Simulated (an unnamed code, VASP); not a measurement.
Ga5N6 in VASP and in the unnamed code

Contents of INCAR:

```
SYSTEM = Ga5N6
PREC = Accurate
ENCUT = 520
EDIFF = 1E-7
ISMEAR = 0
SIGMA = 0.05
LREAL = .FALSE.
LASPH = .TRUE.
NELM = 100
ALGO = Normal
ISIF = 2
LWAVE = .FALSE.
LCHARG = .FALSE.
LDIPOL = .TRUE.
IDIPOL = 3
DIPOL = 0.5 0.5 0.500
GGA = PS
NBANDS = 58
```

KPOINTS

```
Automatic mesh
0
G
  8 8 1
  0 0 0
```

File POSCAR:

```
Ga5N6
1.0
    3.1807290383      0.0000000000      0.0000000000
    0.0000000000      3.1807290383      0.0000000000
    0.0000000000      0.0000000000     26.2455753606
N Ga
6 5
Direct
    0.0000000000      0.5000000000      0.2857624532
    0.5000000000      0.0000000000      0.3714574719
    0.0000000000      0.5000000000      0.4571524906
    0.5000000000      0.0000000000      0.5428475094
    0.0000000000      0.5000000000      0.6285425281
    0.5000000000      0.0000000000      0.7142375468
    0.5000000000      0.5000000000      0.3286099625
    0.0000000000      0.0000000000      0.4143049813
    0.5000000000      0.5000000000      0.5000000000
    0.0000000000      0.0000000000      0.5856950187
    0.5000000000      0.5000000000      0.6713900375
```

Input for the unnamed code:

```yaml
crystal:
  lattice:
    - [3.1807290383, 0.0, 0.0]
    - [0.0, 3.1807290383, 0.0]
    - [0.0, 0.0, 26.2455753606]
  atoms:
    - { symbol: "N", position: [0.0, 0.5, 0.2857624532] }
    - { symbol: Ga, position: [0.5, 0.5, 0.3286099625] }
    - { symbol: "N", position: [0.5, 0.0, 0.3714574719] }
    - { symbol: Ga, position: [0.0, 0.0, 0.4143049813] }
    - { symbol: "N", position: [0.0, 0.5, 0.4571524906] }
    - { symbol: Ga, position: [0.5, 0.5, 0.5] }
    - { symbol: "N", position: [0.5, 0.0, 0.5428475094] }
    - { symbol: Ga, position: [0.0, 0.0, 0.5856950187] }
    - { symbol: "N", position: [0.0, 0.5, 0.6285425281] }
    - { symbol: Ga, position: [0.5, 0.5, 0.6713900375] }
    - { symbol: "N", position: [0.5, 0.0, 0.7142375468] }
basis:
  ecutwfc: 420
kpoints:
  mp_grid: { grid: [8, 8, 1] }
hamiltonian:
  xc: pbesol
scf:
  occupations: { method: gaussian, width: 0.05 }
  mixing: { preconditioner: none, beta: 0.7 }
  max_iter: 56
output:
  forces: true
  stress: true
  eigenvalues: true
efield:
  axis: 3
  dipole_correction: true
  ramp_width: 0.04
```

Alike in both runs: task single point; functional PBEsol; k mesh 8 × 8 × 1; occupations gaussian, width 0.05 eV; no spin polarisation.

```csv
,VASP,unnamed code
version,VASP 6.6.1,unnamed code
potentials or method,"VASP PAW PBE potentials, release 64 (N, Ga_d)","scalar-relativistic, plane waves, PAW"
plane-wave cutoff (eV),520,420
valence electrons in the cell,95,95
```

|  | VASP | unnamed code | unnamed code less VASP |
| --- | --- | --- | --- |
| gap on the k mesh at the Fermi level (eV) | none | none | - |
| rms of the force components (eV/Å) | 0.569 | 0.563 | -0.0064 |

VASP's potentials were made for PBE, not for PBEsol. A gap of «none» marks a metal or a gap that the smearing closes.

Cost of the runs:

|  | VASP | unnamed code |
| --- | --- | --- |
| wall time | not given | 77 s |
| run on | 1 core | 1 thread |
| processor | Intel Xeon 6975P-C (Granite Rapids) | Intel Xeon at 2.5 GHz (Skylake/Cascade Lake) |
| launch command | `mpirun -np 1 vasp_std > vasp.out` | `dft run input.yaml --threads 1 --pin off --max-ram 2560MiB --backend cpu --events-out ev --progress --plain --runs-dir out` |

Each run was timed once on a shared host, so it is rough. A run may also have computed things that aren't shown. The unnamed code was a development build.
